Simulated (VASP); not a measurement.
# Cu3Te (Pm-3m) in VASP: further runs

Runs on Cu3Te. Level: PBE. Tasks: single point.

Everything below comes from runs of VASP 6.6.1. Logs are shortened: lines on timing, memory, paths and dates and some standing lists are left out, and cuts for length are marked.

## 1. The cell of the first run

It takes space group Pm-3m (No. 221, cubic). The conventional cell has a = 3.947 Å, b = 3.947 Å, c = 3.947 Å, α = 90.00°, β = 90.00°, γ = 90.00°. Cu (site symmetry 4/mmm) has 8 Cu at 2.79 Å and 4 Te at 2.79 Å within 3.7 Å. Te (site symmetry m-3m) has 12 Cu at 2.79 Å within 3.7 Å.

## 2. Single point, PBE

Input file INCAR:

```
SYSTEM = Cu3Te
ALGO = Normal ; EDIFF = 1E-6
ENCUT = 600 ; GGA = PE
GGA_COMPAT = .False. ; ISIF = 2
ISMEAR = 1 ; LASPH = .True.
LCHARG = .True. ; LELF = .True.
LREAL = .False. ; LVHAR = .True.
LWAVE = .False. ; NBANDS = 28
NELM = 120 ; PREC = Accurate
SIGMA = 0.1
```

Input file KPOINTS:

```
k-points
0
Gamma
  2 2 2
  0 0 0
```

Input file POSCAR:

```
Cu3Te
1.0
    3.9466620000      0.0000000000      0.0000000000
    0.0000000000      3.9466620000      0.0000000000
    0.0000000000      0.0000000000      3.9466620000
Cu Te
3 1
Direct
    0.0000000000      0.5000000000      0.5000000000
    0.5000000000      0.0000000000      0.5000000000
    0.5000000000      0.5000000000      0.0000000000
    0.0000000000      0.0000000000      0.0000000000
```

Potentials or basis: VASP PAW PBE potentials, release 64 (Cu, Te).

The run is started by

```bash
$ cat potpaw_PBE.64/Cu/POTCAR potpaw_PBE.64/Te/POTCAR > POTCAR
$ mpirun -np 1 vasp_std > vasp.out
```

OUTCAR:

```text
SYSTEM = Cu3Te
   EDIFF = 1E-6
   ENCUT = 600
   GGA = PE
   ISIF = 2
   ISMEAR = 1
   LASPH = .True.
   LREAL = .False.
   NELM = 120
   PREC = Accurate

 ion  position               nearest neighbor table
   1  0.000  0.500  0.500-   2 2.79   3 2.79   4 2.79   3 2.79   4 2.79   2 2.79   4 2.79   4 2.79
                             2 2.79   3 2.79   3 2.79   2 2.79
   2  0.500  0.000  0.500-   1 2.79   3 2.79   4 2.79   3 2.79   4 2.79   1 2.79   3 2.79   3 2.79
                             1 2.79   4 2.79   4 2.79   1 2.79
   3  0.500  0.500  0.000-   1 2.79   2 2.79   4 2.79   1 2.79   2 2.79   2 2.79   4 2.79   2 2.79
                             1 2.79   4 2.79   1 2.79   4 2.79
   4  0.000  0.000  0.000-   1 2.79   2 2.79   3 2.79   1 2.79   2 2.79   1 2.79   3 2.79   1 2.79
                             2 2.79   3 2.79   2 2.79   3 2.79

  LATTYP: Found a simple cubic cell.
 ALAT       =     3.9466620000

  Lattice vectors:

 A1 = (   3.9466620000,   0.0000000000,   0.0000000000)
 A2 = (   0.0000000000,   3.9466620000,   0.0000000000)
 A3 = (   0.0000000000,   0.0000000000,   3.9466620000)

Analysis of symmetry for initial positions (statically):
=====================================================================
 Subroutine PRICEL returns:
 Original cell was already a primitive cell.

 Routine SETGRP: Setting up the symmetry group for a
 simple cubic supercell.

 Subroutine GETGRP returns: Found 48 space group operations
 (whereof 48 operations were pure point group operations)
 out of a pool of 48 trial point group operations.

The static configuration has the point symmetry O_h .

Analysis of symmetry for dynamics (positions and initial velocities):
=====================================================================
 Subroutine PRICEL returns:
 Original cell was already a primitive cell.

 Routine SETGRP: Setting up the symmetry group for a
 simple cubic supercell.

 Subroutine GETGRP returns: Found 48 space group operations
 (whereof 48 operations were pure point group operations)
 out of a pool of 48 trial point group operations.

The dynamic configuration has the point symmetry O_h .

 Subroutine INISYM returns: Found 48 space group operations
 (whereof 48 operations are pure point group operations),
 and found     1 'primitive' translations

----------------------------------------------------------------------------------------

                                     Primitive cell

  volume of cell :      61.4738

  direct lattice vectors                    reciprocal lattice vectors
     3.946662000  0.000000000  0.000000000     0.253378678  0.000000000  0.000000000
     0.000000000  3.946662000  0.000000000     0.000000000  0.253378678  0.000000000
     0.000000000  0.000000000  3.946662000     0.000000000  0.000000000  0.253378678

  length of vectors
     3.946662000  3.946662000  3.946662000     0.253378678  0.253378678  0.253378678

  position of ions in fractional coordinates (direct lattice)
     0.000000000  0.500000000  0.500000000
     0.500000000  0.000000000  0.500000000
     0.500000000  0.500000000  0.000000000
     0.000000000  0.000000000  0.000000000

  ion indices of the primitive-cell ions
   primitive index   ion index
                 1           1
                 2           2
                 3           3
                 4           4

----------------------------------------------------------------------------------------

 KPOINTS: k-points

Automatic generation of k-mesh.
 Grid dimensions read from file:
 generate k-points for:    2    2    2

 Generating k-lattice:

  Cartesian coordinates                     Fractional coordinates (reciprocal lattice)
     0.126689339  0.000000000  0.000000000     0.500000000  0.000000000  0.000000000
     0.000000000  0.126689339  0.000000000     0.000000000  0.500000000  0.000000000
     0.000000000  0.000000000  0.126689339     0.000000000  0.000000000  0.500000000

  Length of vectors
     0.126689339  0.126689339  0.126689339

  Shift w.r.t. Gamma in fractional coordinates (k-lattice)
     0.000000000  0.000000000  0.000000000

 Subroutine IBZKPT returns following result:
 ===========================================

 Found      4 irreducible k-points:

 Following reciprocal coordinates:
            Coordinates               Weight
  0.000000  0.000000  0.000000      1.000000
  0.500000  0.000000  0.000000      3.000000
  0.500000  0.500000  0.000000      3.000000
  0.500000  0.500000  0.500000      1.000000
   k-points           NKPTS =      4   k-points in BZ     NKDIM =      4   number of bands    NBANDS=     28
   number of dos      NEDOS =    301   number of ions     NIONS =      4
   total plane-waves  NPLWV =  32768
   dimension x,y,z NGX =    32 NGY =   32 NGZ =   32
   dimension x,y,z NGXF=    64 NGYF=   64 NGZF=   64
   ions per type =               3   1
   NGX,Y,Z   is equivalent  to a cutoff of  13.48, 13.48, 13.48 a.u.
   NGXF,Y,Z  is equivalent  to a cutoff of  26.96, 26.96, 26.96 a.u.
 SYSTEM =  Cu3Te
   PREC   = accura    normal or accurate (medium, high low for compatibility)
   ISTART =      0    job   : 0-new  1-cont  2-samecut
   ICHARG =      2    charge: 1-file 2-atom 10-const
   ISPIN  =      1    spin polarized calculation?
   LNONCOLLINEAR =      F non collinear calculations
   LSORBIT =      F    spin-orbit coupling
   LASPH  =      T    aspherical Exc in radial PAW
   ENCUT  =  600.0 eV  44.10 Ry    6.64 a.u.   7.88  7.88  7.88*2*pi/ulx,y,z
   NELM   =    120;   NELMIN=  2; NELMDL= -5     # of ELM steps
   EDIFF  = 0.1E-05   stopping-criterion for ELM
   LREAL  =      F    real-space projection
   EDIFFG = 0.1E-04   stopping-criterion for IOM
   NSW    =      0    number of steps for IOM
   IBRION =     -1    ionic relax: 0-MD 1-quasi-New 2-CG
   NFREE  =      0    steps in history (QN), initial steepest desc. (CG)
   ISIF   =      2    stress and relaxation
   ISYM   =      2    0-nonsym 1-usesym 2-fastsym
   POTIM  = 0.5000    time-step for ionic-motion
   TEBEG  =    0.0;   TEEND  =   0.0 temperature during run
   PSTRESS=    0.0 pullay stress
   NELECT =      39.0000    total number of electrons
   NUPDOWN=      -1.0000    fix difference up-down
   EMIN   =  10.00;   EMAX   =-10.00  energy-range for DOS
   EFERMI =   0.00;   METHOD = LEGACY
   ISMEAR =     1;   SIGMA  =   0.10  broadening in eV -4-tet -1-fermi 0-gaus
   EFERMI_NEDOS =   21; number of points for ismear=-14 and -15
   IALGO  =     38    algorithm
   IMIX   =      4    mixing-type and parameters
     AMIX     =   0.40;   BMIX     =  1.00
     AMIX_MAG =   1.60;   BMIX_MAG =  1.00
  volume/ion in A,a.u.               =      15.37       103.71
  Fermi-wavevector in a.u.,A,eV,Ry     =   1.406694  2.658267 26.923062  1.978789
  Thomas-Fermi vector in A             =   2.529029
   LORBIT       =      0    0 simple, 1 ext, 2 COOP (PROOUT), +10 PAW based schemes
   GGA     = PE    functional components
   LHFCALC =     F    Hartree Fock is set to
   AEXX    =    0.0000 exact exchange contribution
   IVDW    =     0    specifies the selected vdW correction
   LEPSILON=     F    determine dielectric tensor
   LRPA    =     F    only Hartree local field effects (RPA)
 non-spin polarized calculation
 Methfessel and Paxton  Order N= 1 SIGMA  =   0.10
  energy-cutoff  :      600.00
  volume of cell :       61.47
 maximum number of plane-waves:      2103
 NGX is ok and might be reduce to    32

 number of electron      39.0000049 magnetization

 Free energy of the ion-electron system (eV)
  ---------------------------------------------------
  ext. energy  EPLUGINS =         0.00000000
  ---------------------------------------------------
  free energy    TOTEN  =       -12.94133422 eV

  energy without entropy =      -12.93200028  energy(sigma->0) =      -12.93822291

 E-fermi :   8.8345     XC(G=0): -11.7870

 val. band max:        8.8143356057   @ k =   0.5000   0.0000   0.0000
 cond. band min:       9.2356364968   @ k =   0.5000   0.5000   0.5000
 fundamental gap:      0.4213008911
 Fermi energy:         8.8344757671

 k-point     1 :       0.0000    0.0000    0.0000
  band No.  band energies     occupation
      1      -4.9858      2.00000
      2       3.7236      2.00000
      3       4.4040      2.00000
      4       4.4040      2.00000
      5       4.7268      2.00000
      6       4.7268      2.00000
[... 20 lines left out ...]
     27      17.3123      0.00000
     28      17.3123      0.00000

 k-point     2 :       0.5000    0.0000    0.0000
  band No.  band energies     occupation
      1      -4.0581      2.00000
      2       0.5829      2.00000
      3       4.0285      2.00000
      4       4.0285      2.00000
      5       4.5614      2.00000
      6       4.9464      2.00000
[... 20 lines left out ...]
     27      18.3781      0.00000
     28      19.8857      0.00000

 k-point     3 :       0.5000    0.5000    0.0000
  band No.  band energies     occupation
      1      -3.3539      2.00000
      2       1.7870      2.00000
      3       1.7870      2.00000
      4       3.8551      2.00000
      5       4.6256      2.00000
      6       5.0885      2.00000
[... 20 lines left out ...]
     27      15.8935      0.00000
     28      20.2216      0.00000

 k-point     4 :       0.5000    0.5000    0.5000
  band No.  band energies     occupation
      1      -2.9503      2.00000
      2       3.3398      2.00000
      3       3.3398      2.00000
      4       3.3398      2.00000
      5       4.1845      2.00000
      6       4.1845      2.00000
[... 20 lines left out ...]
     27      22.8241      0.00000
     28      22.8241      0.00000

------------------------ aborting loop because EDIFF is reached ----------------------------------------

  FORCE on cell =-STRESS in cart. coord.  units (eV):
  Direction    XX          YY          ZZ          XY          YZ          ZX
  --------------------------------------------------------------------------------------
  -------------------------------------------------------------------------------------
  Total        2.6128189      2.6128189      2.6128189      0.0000000      0.0000000     -0.0000000
  in kB       68.0973307     68.0973307     68.0973307      0.0000000      0.0000000     -0.0000000
  external PRESSURE =      68.0973307 kB  Pullay stress =       0.0000000 kB

 VOLUME and BASIS-vectors are now :
 -----------------------------------------------------------------------------
  energy-cutoff  :      600.00
  volume of cell :       61.47
      direct lattice vectors                 reciprocal lattice vectors
     3.946662000  0.000000000  0.000000000     0.253378678  0.000000000  0.000000000
     0.000000000  3.946662000  0.000000000     0.000000000  0.253378678  0.000000000
     0.000000000  0.000000000  3.946662000     0.000000000  0.000000000  0.253378678

 POSITION                                       TOTAL-FORCE (eV/Angst)
 -----------------------------------------------------------------------------------
      0.00000      1.97333      1.97333         0.000000      0.000000      0.000000
      1.97333      0.00000      1.97333         0.000000      0.000000      0.000000
      1.97333      1.97333      0.00000         0.000000      0.000000      0.000000
      0.00000      0.00000      0.00000         0.000000      0.000000      0.000000
 -----------------------------------------------------------------------------------
    total drift:                                0.000000     -0.000000     -0.000000

  FREE ENERGIE OF THE ION-ELECTRON SYSTEM (eV)
  ---------------------------------------------------
  free  energy   TOTEN  =       -12.9413342207 eV

  energy  without entropy=      -12.9320002825  energy(sigma->0) =      -12.93822291
```

Wall time 13 s (1 thread of Intel Xeon (Emerald Rapids), shared host); peak memory 0.18 GiB.

What came out:

* Free energy: -12.9413 eV
* Pressure: 6.8 GPa
* Band gap on the k mesh: zero (an odd number of electrons rules out a gap without spin polarisation)

Caveat: the k points lie up to 0.80 Å⁻¹ apart, too coarse for converged energies and pressures of a metal; spin-orbit coupling is left out, which moves the levels of the heavy elements.

## 3. Single point, PBE

Input file INCAR:

```
ALGO = Normal
EDIFF = 1E-6
ENCUT = 600
GGA = PE
GGA_COMPAT = F
ISIF = 2
ISMEAR = 1
LASPH = T
LCHARG = F
LREAL = F
LWAVE = F
NBANDS = 28
NELM = 120
PREC = Accurate
SIGMA = 0.1
```

Input file KPOINTS:

```
k-points
0
Gamma
  5 5 5
```

POSCAR is that of step 2.

Potentials or basis: VASP PAW PBE potentials, release 64 (Cu, Te).

The run is started by

```bash
$ cat potpaw_PBE.64/Cu/POTCAR potpaw_PBE.64/Te/POTCAR > POTCAR
$ mpirun -np 1 vasp_std > vasp.out
```

Wall time 33 s (1 thread of Intel Xeon (Emerald Rapids), shared host); peak memory 0.18 GiB.

Results (log left out):

* Free energy: -13.6141 eV
* Pressure: 2.0 GPa
* Band gap on the k mesh: zero (an odd number of electrons rules out a gap without spin polarisation)

Levels at points of the mesh, in eV from the Fermi level:
```
           k point  band 18  band 19  band 20  band 21  band 22  band 23
(0.00, 0.00, 0.00)    -2.31    -2.31    -1.30     2.56     2.56     5.97
```

Caveat: spin-orbit coupling is left out, which moves the levels of the heavy elements.

The gap in the log of VASP goes by the Fermi energy; the results here count the filled bands.